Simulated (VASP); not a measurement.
Here is a VASP 6.6.1 calculation.

The input INCAR:

```
SYSTEM = SrO
PREC     = Accurate       ! precision mode
ENCUT    = 600            ! plane-wave cutoff, eV
EDIFF    = 1E-8           ! SCF threshold, eV
ISMEAR   = 0              ! smearing method
SIGMA    = 0.01           ! smearing width, eV
LREAL    = .False.        ! projectors in reciprocal space
LASPH    = .True.         ! aspherical terms in the spheres
NELM     = 120            ! most SCF steps
ALGO     = Normal         ! electronic algorithm
ISIF     = 2              ! what is computed and relaxed
LWAVE    = .False.        ! write WAVECAR
LCHARG   = .True.         ! write CHGCAR
GGA      = PE             ! functional
NBANDS   = 15             ! bands
IBRION   = 8              ! ionic algorithm
NSW      = 1              ! ionic steps
LEPSILON = .True.         ! dielectric tensor by DFPT
GGA_COMPAT= .False.
```

File KPOINTS:

```
Automatic mesh
0
Gamma
  8 8 8
  0 0 0
```

File POSCAR:

```
SrO
1.0
    0.0000000000      2.5974675052      2.5974675052
    2.5974675052      0.0000000000      2.5974675052
    2.5974675052      2.5974675052      0.0000000000
Sr O
1 1
Direct
    0.0000000000      0.0000000000      0.0000000000
    0.5000000000      0.5000000000      0.5000000000
```

Potentials or basis: VASP PAW PBE potentials, release 64 (Sr_sv, O).

The run is started by

```sh
$ cat potpaw_PBE.64/Sr_sv/POTCAR potpaw_PBE.64/O/POTCAR > POTCAR
$ mpirun -np 1 vasp_std > vasp.out
```

Problem. What does it give for the electronic dielectric tensor (diagonal)?

Solution. 3.81.

Problem. What does it give for the Born charges (mean of the diagonal)?

Solution. Sr +2.44; O -2.44 e.

Problem. Estimate the highest phonon frequency at Γ, LO-TO splitting left out.

Solution. 196 cm⁻¹.

Electronic dielectric tensor:
```
3.81 0.00 0.00
0.00 3.81 0.00
0.00 0.00 3.81
```

Run time: the PBE phonon run behind this needed 15 min of wall time on one MPI rank of Intel Xeon 8481C. The host was shared, so the time is rough.
